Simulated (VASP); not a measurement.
# Ca3IN (Pm-3m) in VASP: single point with PBE

Aim: the single point of Ca3IN with PBE.

Everything below comes from runs of VASP 6.6.1. Logs are shortened: lines on timing, memory, paths and dates and some standing lists are left out, and cuts for length are marked.

## (1) The cell of the first run

Symmetry: Pm-3m, No. 221, cubic system. The conventional cell has a = 5.053 Å, b = 5.053 Å, c = 5.053 Å, α = 90.00°, β = 90.00°, γ = 90.00°. N (site symmetry m-3m) has 6 Ca at 2.53 Å within 3.3 Å. Within 4.7 Å of I (site symmetry m-3m) lie 12 Ca at 3.57 Å and 8 N at 4.38 Å. Within 3.3 Å of Ca (site symmetry 4/mmm) lie 2 N at 2.53 Å.

## (2) Single point, PBE

The input, INCAR:

```
SYSTEM = Ca3IN
PREC     = Accurate       ! precision mode
ENCUT    = 600            ! plane-wave cutoff, eV
EDIFF    = 1E-6           ! SCF threshold, eV
ISMEAR   = 0              ! smearing method
SIGMA    = 0.0133         ! smearing width, eV
LREAL    = .False.        ! projectors in reciprocal space
LASPH    = .True.         ! aspherical terms in the spheres
NELM     = 120            ! most SCF steps
ALGO     = Normal         ! electronic algorithm
ISIF     = 2              ! what is computed and relaxed
LWAVE    = .False.        ! write WAVECAR
LCHARG   = .False.        ! write CHGCAR
GGA      = PE             ! functional
NBANDS   = 29             ! bands
GGA_COMPAT= .False.
```

The input, KPOINTS:

```
Automatic mesh
0
Gamma
  7 7 7
  0 0 0
```

The input, POSCAR:

```
Ca3IN
1.0
    5.0533660000      0.0000000000      0.0000000000
    0.0000000000      5.0533660000      0.0000000000
    0.0000000000      0.0000000000      5.0533660000
N I Ca
1 1 3
Direct
    0.5000000000      0.5000000000      0.5000000000
    0.0000000000      0.0000000000      0.0000000000
    0.0000000000      0.5000000000      0.5000000000
    0.5000000000      0.0000000000      0.5000000000
    0.5000000000      0.5000000000      0.0000000000
```

Potentials or basis: VASP PAW PBE potentials, release 64 (N, I, Ca_sv).

Command:

```bash
$ cat potpaw_PBE.64/N/POTCAR potpaw_PBE.64/I/POTCAR potpaw_PBE.64/Ca_sv/POTCAR > POTCAR
$ mpirun -np 1 vasp_std > vasp.out
```

OUTCAR:

```text
SYSTEM = Ca3IN
   PREC = Accurate
   ENCUT = 600
   EDIFF = 1E-6
   ISMEAR = 0
   LREAL = .False.
   LASPH = .True.
   NELM = 120
   ISIF = 2
   GGA = PE

 ion  position               nearest neighbor table
   1  0.500  0.500  0.500-
   2  0.000  0.000  0.000-
   3  0.000  0.500  0.500-
   4  0.500  0.000  0.500-
   5  0.500  0.500  0.000-

  LATTYP: Found a simple cubic cell.
 ALAT       =     5.0533660000

  Lattice vectors:

 A1 = (   5.0533660000,   0.0000000000,   0.0000000000)
 A2 = (   0.0000000000,   5.0533660000,   0.0000000000)
 A3 = (   0.0000000000,   0.0000000000,   5.0533660000)

Analysis of symmetry for initial positions (statically):
=====================================================================
 Subroutine PRICEL returns:
 Original cell was already a primitive cell.

 Routine SETGRP: Setting up the symmetry group for a
 simple cubic supercell.

 Subroutine GETGRP returns: Found 48 space group operations
 (whereof 48 operations were pure point group operations)
 out of a pool of 48 trial point group operations.

The static configuration has the point symmetry O_h .

Analysis of symmetry for dynamics (positions and initial velocities):
=====================================================================
 Subroutine PRICEL returns:
 Original cell was already a primitive cell.

 Routine SETGRP: Setting up the symmetry group for a
 simple cubic supercell.

 Subroutine GETGRP returns: Found 48 space group operations
 (whereof 48 operations were pure point group operations)
 out of a pool of 48 trial point group operations.

The dynamic configuration has the point symmetry O_h .

 Subroutine INISYM returns: Found 48 space group operations
 (whereof 48 operations are pure point group operations),
 and found     1 'primitive' translations

----------------------------------------------------------------------------------------

                                     Primitive cell

  volume of cell :     129.0453

  direct lattice vectors                    reciprocal lattice vectors
     5.053366000  0.000000000  0.000000000     0.197887903  0.000000000  0.000000000
     0.000000000  5.053366000  0.000000000     0.000000000  0.197887903  0.000000000
     0.000000000  0.000000000  5.053366000     0.000000000  0.000000000  0.197887903

  length of vectors
     5.053366000  5.053366000  5.053366000     0.197887903  0.197887903  0.197887903

  position of ions in fractional coordinates (direct lattice)
     0.500000000  0.500000000  0.500000000
     0.000000000  0.000000000  0.000000000
     0.000000000  0.500000000  0.500000000
     0.500000000  0.000000000  0.500000000
     0.500000000  0.500000000  0.000000000

  ion indices of the primitive-cell ions
   primitive index   ion index
                 1           1
                 2           2
                 3           3
                 4           4
                 5           5

----------------------------------------------------------------------------------------

 KPOINTS: Automatic mesh

Automatic generation of k-mesh.
 Grid dimensions read from file:
 generate k-points for:    7    7    7

 Generating k-lattice:

  Cartesian coordinates                     Fractional coordinates (reciprocal lattice)
     0.028269700  0.000000000  0.000000000     0.142857143  0.000000000  0.000000000
     0.000000000  0.028269700  0.000000000     0.000000000  0.142857143  0.000000000
     0.000000000  0.000000000  0.028269700     0.000000000  0.000000000  0.142857143

  Length of vectors
     0.028269700  0.028269700  0.028269700

  Shift w.r.t. Gamma in fractional coordinates (k-lattice)
     0.000000000  0.000000000  0.000000000

 Subroutine IBZKPT returns following result:
 ===========================================

 Found     20 irreducible k-points:

 Following reciprocal coordinates:
            Coordinates               Weight
  0.000000  0.000000  0.000000      1.000000
  0.142857  0.000000  0.000000      6.000000
  0.285714  0.000000  0.000000      6.000000
  0.428571  0.000000  0.000000      6.000000
  0.142857  0.142857  0.000000     12.000000
  0.285714  0.142857  0.000000     24.000000
[... 12 lines left out ...]
  0.428571  0.428571  0.285714     24.000000
  0.428571  0.428571  0.428571      8.000000
   k-points           NKPTS =     20   k-points in BZ     NKDIM =     20   number of bands    NBANDS=     29
   number of dos      NEDOS =    301   number of ions     NIONS =      5
   total plane-waves  NPLWV =  64000
   dimension x,y,z NGX =    40 NGY =   40 NGZ =   40
   dimension x,y,z NGXF=    80 NGYF=   80 NGZF=   80
   ions per type =               1   1   3
   NGX,Y,Z   is equivalent  to a cutoff of  13.16, 13.16, 13.16 a.u.
   NGXF,Y,Z  is equivalent  to a cutoff of  26.32, 26.32, 26.32 a.u.
 SYSTEM =  Ca3IN
   PREC   = accura    normal or accurate (medium, high low for compatibility)
   ISTART =      0    job   : 0-new  1-cont  2-samecut
   ICHARG =      2    charge: 1-file 2-atom 10-const
   ISPIN  =      1    spin polarized calculation?
   LNONCOLLINEAR =      F non collinear calculations
   LSORBIT =      F    spin-orbit coupling
   LASPH  =      T    aspherical Exc in radial PAW
   ENCUT  =  600.0 eV  44.10 Ry    6.64 a.u.  10.09 10.09 10.09*2*pi/ulx,y,z
   NELM   =    120;   NELMIN=  2; NELMDL= -5     # of ELM steps
   EDIFF  = 0.1E-05   stopping-criterion for ELM
   LREAL  =      F    real-space projection
   EDIFFG = 0.1E-04   stopping-criterion for IOM
   NSW    =      0    number of steps for IOM
   IBRION =     -1    ionic relax: 0-MD 1-quasi-New 2-CG
   NFREE  =      0    steps in history (QN), initial steepest desc. (CG)
   ISIF   =      2    stress and relaxation
   ISYM   =      2    0-nonsym 1-usesym 2-fastsym
   POTIM  = 0.5000    time-step for ionic-motion
   TEBEG  =    0.0;   TEEND  =   0.0 temperature during run
   PSTRESS=    0.0 pullay stress
   NELECT =      42.0000    total number of electrons
   NUPDOWN=      -1.0000    fix difference up-down
   EMIN   =  10.00;   EMAX   =-10.00  energy-range for DOS
   EFERMI =   0.00;   METHOD = LEGACY
   ISMEAR =     0;   SIGMA  =   0.01  broadening in eV -4-tet -1-fermi 0-gaus
   EFERMI_NEDOS =   21; number of points for ismear=-14 and -15
   IALGO  =     38    algorithm
   IMIX   =      4    mixing-type and parameters
     AMIX     =   0.40;   BMIX     =  1.00
     AMIX_MAG =   1.60;   BMIX_MAG =  1.00
  volume/ion in A,a.u.               =      25.81       174.17
  Fermi-wavevector in a.u.,A,eV,Ry     =   1.126101  2.128021 17.253582  1.268102
  Thomas-Fermi vector in A             =   2.262781
   LORBIT       =      0    0 simple, 1 ext, 2 COOP (PROOUT), +10 PAW based schemes
   GGA     = PE    functional components
   LHFCALC =     F    Hartree Fock is set to
   AEXX    =    0.0000 exact exchange contribution
   IVDW    =     0    specifies the selected vdW correction
   LEPSILON=     F    determine dielectric tensor
   LRPA    =     F    only Hartree local field effects (RPA)
 non-spin polarized calculation
 Gauss-broadening in eV      SIGMA  =   0.01
  energy-cutoff  :      600.00
  volume of cell :      129.05
 maximum number of plane-waves:      4337
   NGX = 21   NGY = 21   NGZ = 21

 number of electron      41.9999995 magnetization

 Free energy of the ion-electron system (eV)
  ---------------------------------------------------
  ext. energy  EPLUGINS =         0.00000000
  ---------------------------------------------------
  free energy    TOTEN  =       -18.93552585 eV

  energy without entropy =      -18.93535590  energy(sigma->0) =      -18.93544088

 E-fermi :   5.5001     XC(G=0):  -9.0985

 val. band max:        5.4911009346   @ k =   0.2857   0.2857   0.0000
 cond. band min:       5.5292722080   @ k =   0.4286   0.1429   0.1429
 fundamental gap:      0.0381712733
 Fermi energy:         5.5001262886

 k-point     1 :       0.0000    0.0000    0.0000
  band No.  band energies     occupation
      1     -36.5098      2.00000
      2     -36.4622      2.00000
      3     -36.4622      2.00000
      4     -17.6808      2.00000
      5     -17.6808      2.00000
      6     -17.6808      2.00000
[... 21 lines left out ...]
     28       8.0133      0.00000
     29       8.0133      0.00000

 k-point     2 :       0.1429    0.0000    0.0000
  band No.  band energies     occupation
      1     -36.5077      2.00000
      2     -36.4643      2.00000
      3     -36.4622      2.00000
      4     -17.6755      2.00000
      5     -17.6749      2.00000
      6     -17.6749      2.00000
[... 21 lines left out ...]
     28       8.0861      0.00000
     29       8.0861      0.00000

 k-point     3 :       0.2857    0.0000    0.0000
  band No.  band energies     occupation
      1     -36.5020      2.00000
      2     -36.4698      2.00000
      3     -36.4621      2.00000
      4     -17.6618      2.00000
      5     -17.6596      2.00000
      6     -17.6596      2.00000
[... 21 lines left out ...]
     28       8.2638      0.00000
     29       8.2955      0.00000

 k-point     4 :       0.4286    0.0000    0.0000
  band No.  band energies     occupation
      1     -36.4953      2.00000
      2     -36.4765      2.00000
      3     -36.4621      2.00000
      4     -17.6485      2.00000
      5     -17.6422      2.00000
      6     -17.6422      2.00000
[... 469 lines left out ...]
     28       7.8146      0.00000
     29       7.8512      0.00000

 k-point    19 :       0.4286    0.4286    0.2857
  band No.  band energies     occupation
      1     -36.4812      2.00000
      2     -36.4769      2.00000
      3     -36.4750      2.00000
      4     -17.7186      2.00000
      5     -17.6984      2.00000
      6     -17.6957      2.00000
[... 21 lines left out ...]
     28       7.8460      0.00000
     29       8.2125      0.00000

 k-point    20 :       0.4286    0.4286    0.4286
  band No.  band energies     occupation
      1     -36.4792      2.00000
      2     -36.4769      2.00000
      3     -36.4769      2.00000
      4     -17.7185      2.00000
      5     -17.7157      2.00000
      6     -17.7157      2.00000
[... 21 lines left out ...]
     28       8.2104      0.00000
     29       8.2104      0.00000

------------------------ aborting loop because EDIFF is reached ----------------------------------------

  FORCE on cell =-STRESS in cart. coord.  units (eV):
  Direction    XX          YY          ZZ          XY          YZ          ZX
  --------------------------------------------------------------------------------------
  -------------------------------------------------------------------------------------
  Total       -0.4647049     -0.4647049     -0.4647049     -0.0000000     -0.0000000     -0.0000000
  in kB       -5.7695984     -5.7695984     -5.7695984     -0.0000000     -0.0000000     -0.0000000
  external PRESSURE =      -5.7695984 kB  Pullay stress =       0.0000000 kB

 VOLUME and BASIS-vectors are now :
 -----------------------------------------------------------------------------
  energy-cutoff  :      600.00
  volume of cell :      129.05
      direct lattice vectors                 reciprocal lattice vectors
     5.053366000  0.000000000  0.000000000     0.197887903  0.000000000  0.000000000
     0.000000000  5.053366000  0.000000000     0.000000000  0.197887903  0.000000000
     0.000000000  0.000000000  5.053366000     0.000000000  0.000000000  0.197887903

 POSITION                                       TOTAL-FORCE (eV/Angst)
 -----------------------------------------------------------------------------------
      2.52668      2.52668      2.52668         0.000000      0.000000      0.000000
      0.00000      0.00000      0.00000         0.000000      0.000000      0.000000
      0.00000      2.52668      2.52668         0.000000      0.000000      0.000000
      2.52668      0.00000      2.52668         0.000000      0.000000      0.000000
      2.52668      2.52668      0.00000         0.000000      0.000000      0.000000
 -----------------------------------------------------------------------------------
    total drift:                               -0.000000      0.000000     -0.000000

  FREE ENERGIE OF THE ION-ELECTRON SYSTEM (eV)
  ---------------------------------------------------
  free  energy   TOTEN  =       -18.9355258543 eV

  energy  without entropy=      -18.9353559003  energy(sigma->0) =      -18.93544088
```

Run time: 2.3 min. Hardware: 1 thread of Intel Xeon (Emerald Rapids), shared host; peak memory 0.29 GiB.

What came out:

* Free energy: -18.9355 eV
* Pressure: -0.6 GPa
* Band gap on the k mesh: zero (bands 21 and 22 overlap by 1.57 eV)

Levels at points of the mesh, in eV from the Fermi level:
| k point | band 18 | band 19 | band 20 | band 21 | band 22 | band 23 | band 24 | band 25 |
| --- | --- | --- | --- | --- | --- | --- | --- | --- |
| (0.00, 0.00, 0.00) | -2.17 | -2.17 | -2.17 | -1.92 | -1.22 | -1.22 | 0.10 | 0.10 |

Caveat: spin-orbit coupling is left out, which moves the levels of the heavy elements.

The gap in the log of VASP goes by the Fermi energy; the results here count the filled bands.